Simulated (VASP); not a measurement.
Here is a VASP 6.6.1 calculation.

INCAR

```
ALGO = Normal ; EDIFF = 1E-7
EDIFFG = -0.002 ; ENCUT = 500
GGA = PE ; GGA_COMPAT = F
IBRION = 2 ; ISIF = 3
ISMEAR = 0 ; LASPH = T
LCHARG = F ; LREAL = F
LWAVE = F ; NELM = 120
NELMIN = 4 ; NSW = 100
PREC = Accurate ; SIGMA = 0.1
```

The input KPOINTS:

```
k-points
0
Gamma
  14 14 14
```

File POSCAR:

```
Pb
1.0
    0.0000000000      2.4650000000      2.4650000000
    2.4650000000      0.0000000000      2.4650000000
    2.4650000000      2.4650000000      0.0000000000
Pb
1
Direct
    0.0000000000      0.0000000000      0.0000000000
```

Potentials or basis: VASP PAW PBE potentials, release 64 (Pb_d).

Run with:

```sh
$ cat potpaw_PBE.64/Pb_d/POTCAR > POTCAR
$ mpirun -np 1 vasp_std > vasp.out
```

Q: Estimate the space group after relaxing (to 0.1 Å).

A: Fm-3m (No. 225).

Q: What does it give for the relaxed volume?

A: 32.00 Å³/atom.

Q: What does it give for the relaxed cell?

A: a = 3.564 Å, b = 3.564 Å, c = 3.564 Å, α = 60.00°, β = 60.00°, γ = 60.00°.

Q: Estimate the band gap on the k mesh.

A: Zero (bands 7 and 8 overlap by 8.45 eV).

Final structure:
```
Pb
1.0
     0.00000    2.51991    2.51991
     2.51991    0.00000    2.51991
     2.51991    2.51991    0.00000
Pb
1
Direct
  0.00000 0.00000 0.00000
```

Caveat: spin-orbit coupling is left out, which moves the levels of the heavy elements.

The PBE cell relaxation behind this needed 83 s of wall time on one MPI rank of Intel Xeon 8481C. The host was shared, so the time is rough.
